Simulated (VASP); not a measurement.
# Co (Fddd) in VASP: notebook

Runs on Co. Level: BLYP. Tasks: single point.

Program: VASP 6.6.1. These are calculated values, not measurements. Logs are shortened: lines on timing, memory, paths and dates and some standing lists are left out, and cuts for length are marked.

**1. The cell of the first run**

The typed cell holds 2 atoms: a = 3.286 Å, b = 3.286 Å, c = 3.287 Å, α = 98.01°, β = 98.01°, γ = 136.16°.

**2. Single point, BLYP (volume scaled by 0.96)**

Contents of INCAR:

```
AGGAC = 1.0
AGGAX = 1.0
ALDAC = 0.0
ALDAX = 1.0
ALGO = Normal
EDIFF = 1E-7
ENCUT = 520
GGA = B5
ISIF = 2
ISMEAR = -1
LASPH = True
LCHARG = False
LREAL = False
LWAVE = False
NBANDS = 16
NELM = 80
PREC = Accurate
SIGMA = 0.1
```

Contents of KPOINTS:

```
k-points
0
Gamma
  16 16 11
```

Contents of POSCAR:

```
Co
1.0
   -2.1557361238      2.1557532707      1.2268661237
    2.1557532707     -2.1557361238      1.2268661237
    2.1566429093      2.1566429093     -1.2268347191
Co
2
Direct
    0.0000023959      0.9999976041      1.0000000000
    0.7499976041      0.2500023959      0.5000000000
```

Potentials or basis: VASP PAW PBE potentials, release 64 (Co).

Launch:

```console
> cat potpaw_PBE.64/Co/POTCAR > POTCAR
> mpirun -np 1 vasp_std > vasp.out
```

OUTCAR:

```text
EDIFF = 1E-7
   ENCUT = 520
   GGA = B5
   ISIF = 2
   ISMEAR = -1
   LASPH = True
   LREAL = False
   NELM = 80
   PREC = Accurate

 ion  position               nearest neighbor table
   1  0.000  1.000  0.000-   2 2.24   2 2.24   2 2.24   2 2.24   2 2.83   2 2.83   2 2.83   2 2.83

   2  0.750  0.250  0.500-   1 2.24   1 2.24   1 2.24   1 2.24   1 2.83   1 2.83   1 2.83   1 2.83

  LATTYP: Found a base centered monoclinic cell.
 ALAT       =     2.4537322475
 B/A-ratio  =     2.4849356656
 C/A-ratio  =     1.3397761762
 COS(beta)  =    -0.3731779428

  Lattice vectors:

 A1 = (  -2.1557361238,   2.1557532707,   1.2268661237)
 A2 = (   2.1557532707,  -2.1557361238,   1.2268661237)
 A3 = (   2.1566429093,   2.1566429093,  -1.2268347191)

Analysis of symmetry for initial positions (statically):
=====================================================================
 Subroutine PRICEL returns:
 Original cell was already a primitive cell.

 Routine SETGRP: Setting up the symmetry group for a
 base centered monoclinic supercell.

 Subroutine GETGRP returns: Found  4 space group operations
 (whereof  2 operations were pure point group operations)
 out of a pool of  4 trial point group operations.

The static configuration has the point symmetry C_2 .
 The point group associated with its full space group is C_2h.

Analysis of symmetry for dynamics (positions and initial velocities):
=====================================================================
 Subroutine PRICEL returns:
 Original cell was already a primitive cell.

 Routine SETGRP: Setting up the symmetry group for a
 base centered monoclinic supercell.

 Subroutine GETGRP returns: Found  4 space group operations
 (whereof  2 operations were pure point group operations)
 out of a pool of  4 trial point group operations.

The dynamic configuration has the point symmetry C_2 .
 The point group associated with its full space group is C_2h.

 Subroutine INISYM returns: Found  4 space group operations
 (whereof  2 operations are pure point group operations),
 and found     1 'primitive' translations

----------------------------------------------------------------------------------------

                                     Primitive cell

  volume of cell :      22.8157

  direct lattice vectors                    reciprocal lattice vectors
    -2.155736124  2.155753271  1.226866124    -0.000051728  0.231886684  0.407540809
     2.155753271 -2.155736124  1.226866124     0.231886684 -0.000051728  0.407540809
     2.156642909  2.156642909 -1.226834719     0.231840890  0.231840890 -0.000003240

  length of vectors
     3.286285271  3.286285271  3.287452008     0.468893322  0.468893322  0.327872532

  position of ions in fractional coordinates (direct lattice)
     0.000002396  0.999997604  1.000000000
     0.749997604  0.250002396  0.500000000

  ion indices of the primitive-cell ions
   primitive index   ion index
                 1           1
                 2           2

----------------------------------------------------------------------------------------

 KPOINTS: k-points

Automatic generation of k-mesh.
 Grid dimensions read from file:
 generate k-points for:   16   16   11

 Generating k-lattice:

  Cartesian coordinates                     Fractional coordinates (reciprocal lattice)
    -0.000003233  0.014492918  0.025471301     0.062500000  0.000000000  0.000000000
     0.014492918 -0.000003233  0.025471301     0.000000000  0.062500000  0.000000000
     0.021076445  0.021076445 -0.000000295     0.000000000  0.000000000  0.090909091

  Length of vectors
     0.029305833  0.029305833  0.029806594

  Shift w.r.t. Gamma in fractional coordinates (k-lattice)
     0.000000000  0.000000000  0.000000000

 Subroutine IBZKPT returns following result:
 ===========================================

 Found    753 irreducible k-points:

 Following reciprocal coordinates:
            Coordinates               Weight
  0.000000  0.000000  0.000000      1.000000
  0.062500 -0.000000  0.000000      4.000000
  0.125000 -0.000000  0.000000      4.000000
  0.187500  0.000000  0.000000      4.000000
  0.250000 -0.000000  0.000000      4.000000
  0.312500  0.000000  0.000000      4.000000
[... 16 lines left out ...]
 -0.125000  0.062500  0.000000      4.000000
 -0.062500  0.062500  0.000000      2.000000
 [... further k-points ...]
   k-points           NKPTS =    753   k-points in BZ     NKDIM =    753   number of bands    NBANDS=     16
   number of dos      NEDOS =    301   number of ions     NIONS =      2
   total plane-waves  NPLWV =  13824
   dimension x,y,z NGX =    24 NGY =   24 NGZ =   24
   dimension x,y,z NGXF=    48 NGYF=   48 NGZF=   48
   ions per type =               2
   NGX,Y,Z   is equivalent  to a cutoff of  12.14, 12.14, 12.14 a.u.
   NGXF,Y,Z  is equivalent  to a cutoff of  24.28, 24.28, 24.27 a.u.
 SYSTEM =  unknown system
   PREC   = accura    normal or accurate (medium, high low for compatibility)
   ISTART =      0    job   : 0-new  1-cont  2-samecut
   ICHARG =      2    charge: 1-file 2-atom 10-const
   ISPIN  =      1    spin polarized calculation?
   LNONCOLLINEAR =      F non collinear calculations
   LSORBIT =      F    spin-orbit coupling
   LASPH  =      T    aspherical Exc in radial PAW
   ENCUT  =  520.0 eV  38.22 Ry    6.18 a.u.   6.11  6.11  6.11*2*pi/ulx,y,z
   NELM   =     80;   NELMIN=  2; NELMDL= -5     # of ELM steps
   EDIFF  = 0.1E-06   stopping-criterion for ELM
   LREAL  =      F    real-space projection
   EDIFFG = 0.1E-05   stopping-criterion for IOM
   NSW    =      0    number of steps for IOM
   IBRION =     -1    ionic relax: 0-MD 1-quasi-New 2-CG
   NFREE  =      0    steps in history (QN), initial steepest desc. (CG)
   ISIF   =      2    stress and relaxation
   ISYM   =      2    0-nonsym 1-usesym 2-fastsym
   POTIM  = 0.5000    time-step for ionic-motion
   TEBEG  =    0.0;   TEEND  =   0.0 temperature during run
   PSTRESS=    0.0 pullay stress
   NELECT =      18.0000    total number of electrons
   NUPDOWN=      -1.0000    fix difference up-down
   EMIN   =  10.00;   EMAX   =-10.00  energy-range for DOS
   EFERMI =   0.00;   METHOD = LEGACY
   ISMEAR =    -1;   SIGMA  =   0.10  broadening in eV -4-tet -1-fermi 0-gaus
   EFERMI_NEDOS =   21; number of points for ismear=-14 and -15
   IALGO  =     38    algorithm
   IMIX   =      4    mixing-type and parameters
     AMIX     =   0.40;   BMIX     =  1.00
     AMIX_MAG =   1.60;   BMIX_MAG =  1.00
  volume/ion in A,a.u.               =      11.41        76.98
  Fermi-wavevector in a.u.,A,eV,Ry     =   1.512705  2.858598 31.133882  2.288276
  Thomas-Fermi vector in A             =   2.622594
   LORBIT       =      0    0 simple, 1 ext, 2 COOP (PROOUT), +10 PAW based schemes
   GGA     = B5    functional components
   LHFCALC =     F    Hartree Fock is set to
   AEXX    =    0.0000 exact exchange contribution
   IVDW    =     0    specifies the selected vdW correction
   LEPSILON=     F    determine dielectric tensor
   LRPA    =     F    only Hartree local field effects (RPA)
 non-spin polarized calculation
  energy-cutoff  :      520.00
  volume of cell :       22.82
 maximum number of plane-waves:       632
   NGX = 13   NGY = 13   NGZ = 13

 number of electron      18.0000006 magnetization

 Free energy of the ion-electron system (eV)
  ---------------------------------------------------
  ext. energy  EPLUGINS =         0.00000000
  ---------------------------------------------------
  free energy    TOTEN  =       -10.94246094 eV

  energy without entropy =      -10.78997168  energy(sigma->0) =      -10.86621631

 E-fermi :   9.9670     XC(G=0): -12.4436

 val. band max:        9.9667520830   @ k =  -0.2500   0.1875   0.2727
 cond. band min:       9.9671187290   @ k =  -0.3750   0.1250   0.3636
 fundamental gap:      0.0003666460
 Fermi energy:         9.9670228477

 k-point     1 :       0.0000    0.0000    0.0000
  band No.  band energies     occupation
      1       1.6853      2.00000
      2       5.5776      2.00000
      3       6.6302      2.00000
      4       7.2435      2.00000
      5       7.7160      2.00000
      6       9.3324      1.99650
[... 8 lines left out ...]
     15      25.0758      0.00000
     16      33.0265      0.00000

 k-point     2 :       0.0625   -0.0000    0.0000
  band No.  band energies     occupation
      1       1.8259      2.00000
      2       5.6342      2.00000
      3       6.6365      2.00000
      4       7.3401      2.00000
      5       7.7551      2.00000
      6       9.0942      1.99968
[... 8 lines left out ...]
     15      25.1791      0.00000
     16      32.1908      0.00000

 k-point     3 :       0.1250   -0.0000    0.0000
  band No.  band energies     occupation
      1       2.2401      2.00000
      2       5.7952      2.00000
      3       6.6731      2.00000
      4       7.5645      2.00000
      5       7.8537      2.00000
      6       8.7198      1.99999
[... 8 lines left out ...]
     15      25.4463      0.00000
     16      29.5297      0.00000

 k-point     4 :       0.1875    0.0000    0.0000
  band No.  band energies     occupation
      1       2.9015      2.00000
      2       6.0296      2.00000
      3       6.7450      2.00000
      4       7.6439      2.00000
      5       8.0701      2.00000
      6       8.3136      2.00000
[... 8 lines left out ...]
     15      25.4066      0.00000
     16      27.2429      0.00000

 k-point     5 :       0.2500   -0.0000    0.0000
  band No.  band energies     occupation
      1       3.7533      2.00000
      2       6.2661      2.00000
      3       6.8025      2.00000
      4       7.5424      2.00000
      5       7.9918      2.00000
      6       8.2693      2.00000
[... 8 lines left out ...]
     15      26.6583      0.00000
     16      26.7597      0.00000

 k-point     6 :       0.3125    0.0000    0.0000
  band No.  band energies     occupation
      1       4.6741      2.00000
      2       6.3813      2.00000
      3       6.7842      2.00000
      4       7.5357      2.00000
      5       7.8994      2.00000
      6       8.1953      2.00000
[... 8 lines left out ...]
     15      25.4393      0.00000
     16      25.7952      0.00000

 k-point     7 :       0.3750    0.0000    0.0000
  band No.  band energies     occupation
      1       5.4235      2.00000
      2       6.3299      2.00000
      3       6.7936      2.00000
      4       7.4868      2.00000
      5       8.0735      2.00000
      6       8.3034      2.00000
[... 8 lines left out ...]
     15      24.2709      0.00000
     16      24.6217      0.00000

 k-point     8 :       0.4375    0.0000    0.0000
  band No.  band energies     occupation
      1       5.7776      2.00000
      2       6.2336      2.00000
      3       6.9256      2.00000
      4       7.3135      2.00000
      5       8.3489      2.00000
      6       8.7237      1.99999
[... 8 lines left out ...]
     15      23.5060      0.00000
     16      23.7791      0.00000

 k-point     9 :       0.5000   -0.0000    0.0000
  band No.  band energies     occupation
      1       5.8550      2.00000
      2       6.1922      2.00000
      3       7.0305      2.00000
      4       7.2049      2.00000
      5       8.5076      2.00000
      6       8.7269      1.99999
[... 8 lines left out ...]
     15      23.2354      0.00000
     16      23.4730      0.00000
[... 172 lines left out ...]
 k-point    19 :      -0.3750    0.0625   -0.0000
  band No.  band energies     occupation
      1       4.9228      2.00000
      2       6.3593      2.00000
      3       6.8424      2.00000
      4       7.4930      2.00000
      5       8.0429      2.00000
      6       8.1817      2.00000
[... 8 lines left out ...]
     15      25.1034      0.00000
     16      26.6346      0.00000

 k-point    20 :      -0.3125    0.0625   -0.0000
  band No.  band energies     occupation
      1       4.0291      2.00000
      2       6.3032      2.00000
      3       6.8506      2.00000
      4       7.4861      2.00000
      5       7.9919      2.00000
      6       8.2790      2.00000
[... 8 lines left out ...]
     15      26.3916      0.00000
     16      27.4515      0.00000

 k-point    21 :      -0.2500    0.0625   -0.0000
  band No.  band energies     occupation
      1       3.1516      2.00000
      2       6.1057      2.00000
      3       6.8034      2.00000
      4       7.5095      2.00000
      5       7.9406      2.00000
      6       8.4654      2.00000
[... 8 lines left out ...]
     15      26.1862      0.00000
     16      27.6837      0.00000

 k-point    22 :      -0.1875    0.0625    0.0000
  band No.  band energies     occupation
      1       2.4395      2.00000
      2       5.8736      2.00000
      3       6.7244      2.00000
      4       7.4608      2.00000
      5       7.7720      2.00000
      6       8.7903      1.99998
[... 8 lines left out ...]
     15      26.4832      0.00000
     16      28.8381      0.00000

 k-point    23 :      -0.1250    0.0625    0.0000
  band No.  band energies     occupation
      1       1.9629      2.00000
      2       5.6940      2.00000
      3       6.6713      2.00000
      4       7.2929      2.00000
      5       7.6997      2.00000
      6       9.1257      1.99956
[... 8 lines left out ...]
     15      25.8941      0.00000
     16      31.2321      0.00000

 k-point    24 :      -0.0625    0.0625    0.0000
  band No.  band energies     occupation
      1       1.7545      2.00000
      2       5.6089      2.00000
      3       6.6476      2.00000
      4       7.2224      2.00000
      5       7.6899      2.00000
      6       9.3241      1.99678
[... 8 lines left out ...]
     15      25.4159      0.00000
     16      32.4472      0.00000

 [... further k-points ...]

------------------------ aborting loop because EDIFF is reached ----------------------------------------

  FORCE on cell =-STRESS in cart. coord.  units (eV):
  Direction    XX          YY          ZZ          XY          YZ          ZX
  --------------------------------------------------------------------------------------
  -------------------------------------------------------------------------------------
  Total        1.1139152      1.1139152      1.0090429      0.0009273     -0.0000195     -0.0000195
  in kB       78.2218829     78.2218829     70.8574857      0.0651205     -0.0013693     -0.0013691
  external PRESSURE =      75.7670838 kB  Pullay stress =       0.0000000 kB

 VOLUME and BASIS-vectors are now :
 -----------------------------------------------------------------------------
  energy-cutoff  :      520.00
  volume of cell :       22.82
      direct lattice vectors                 reciprocal lattice vectors
    -2.155736124  2.155753271  1.226866124    -0.000051728  0.231886684  0.407540809
     2.155753271 -2.155736124  1.226866124     0.231886684 -0.000051728  0.407540809
     2.156642909  2.156642909 -1.226834719     0.231840890  0.231840890 -0.000003240

 POSITION                                       TOTAL-FORCE (eV/Angst)
 -----------------------------------------------------------------------------------
      2.15574     -2.15573      1.22687        -0.000153      0.000153     -0.000000
      0.00047      2.15619      0.61345         0.000153     -0.000153      0.000000
 -----------------------------------------------------------------------------------
    total drift:                               -0.000000     -0.000000      0.000000

  FREE ENERGIE OF THE ION-ELECTRON SYSTEM (eV)
  ---------------------------------------------------
  free  energy   TOTEN  =       -10.9424609416 eV

  energy  without entropy=      -10.7899716777  energy(sigma->0) =      -10.86621631
```

It took 2.1 min on 1 thread of Intel Xeon Platinum 8559C (Emerald Rapids), shared host; peak memory 0.34 GiB.

What came out:

| Quantity | Value |
| --- | --- |
| Free energy | -10.9425 eV |
| Pressure | 7.6 GPa |
| Band gap on the k mesh | zero (band 9 reaches 10.66 eV, above the bottom of band 10 at 9.39 eV) |

Stress tensor (GPa, compression positive):
```
7.82 0.01 0.00
0.01 7.82 0.00
0.00 0.00 7.09
```

Levels at points of the mesh, in eV from the Fermi level:
```tsv
k point	band 6	band 7	band 8	band 9	band 10	band 11	band 12	band 13
(0.00, 0.00, 0.00)	-0.63	-0.63	-0.58	-0.58	0.56	1.17	7.26	7.28
(0.50, 0.00, 0.00)	-1.24	-1.00	-0.35	0.28	0.37	1.83	5.04	8.40
(0.50, 0.50, 0.00)	-2.13	-0.81	-0.81	0.00	0.00	0.35	0.35	13.74
```

Caveat: the PAW data sets were made with another functional, which shifts forces and pressure a little; the run has no spin polarisation. Spin polarisation is off, so any magnetic state and its effect on volume and gap are missing.

[end of part 1 of 2]
